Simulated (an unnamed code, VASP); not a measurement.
**LiHF2 in VASP and in the unnamed code**

```
CELL_PARAMETERS angstrom
1.46698 0.84696 4.36669
-1.46698 0.84696 4.36669
0.00000 -1.69393 4.36669
ATOMIC_POSITIONS crystal
Li 0.00000 0.00000 0.00000
H 0.48916 0.48916 0.48916
F 0.42414 0.42414 0.42414
F 0.58670 0.58670 0.58670
```

Change from the starting cell: shortest bond scaled by 0.75, LAPW.

Alike in both runs: task single point; functional LDA; k mesh 8 × 8 × 8; occupations fermi-dirac, width 0.03 eV; no spin polarisation.

```csv
,VASP,unnamed code
version,VASP 6.6.1,unnamed code
potentials or method,"VASP PAW LDA potentials, release 64 (Li_sv, H, F), cutoff 520 eV","all-electron LAPW, scalar-relativistic"
```

The unnamed code gave:

* gap on the k mesh at the Fermi level (eV): 7.45
* rms of the force components (eV/Å): 4.322

Q: Which values does VASP return?

A: gap on the k mesh at the Fermi level (eV): 7.45; rms of the force components (eV/Å): 4.726.

LDA's correlation is that of Perdew and Zunger in VASP and of Perdew and Wang (1992) in the unnamed code. Atom by atom the forces differ by 0.412 eV/Å (rms over components). The unnamed code ran all-electron here, and VASP with PAW potentials.

Noted on VASP's run: the cutoff is short for stress, so the pressure is rough.

Time and hardware:

- unnamed code: 194 s of wall time on 1 thread of an Arm Neoverse N1, started by `dft run input.yaml --threads 1 --pin off --max-ram 3072MiB --backend cpu --events-out ev --progress --plain --runs-dir out`.

Each time is that of a single run on a shared host, so it is rough. A run may also have computed things that aren't shown. The unnamed code was a development build.
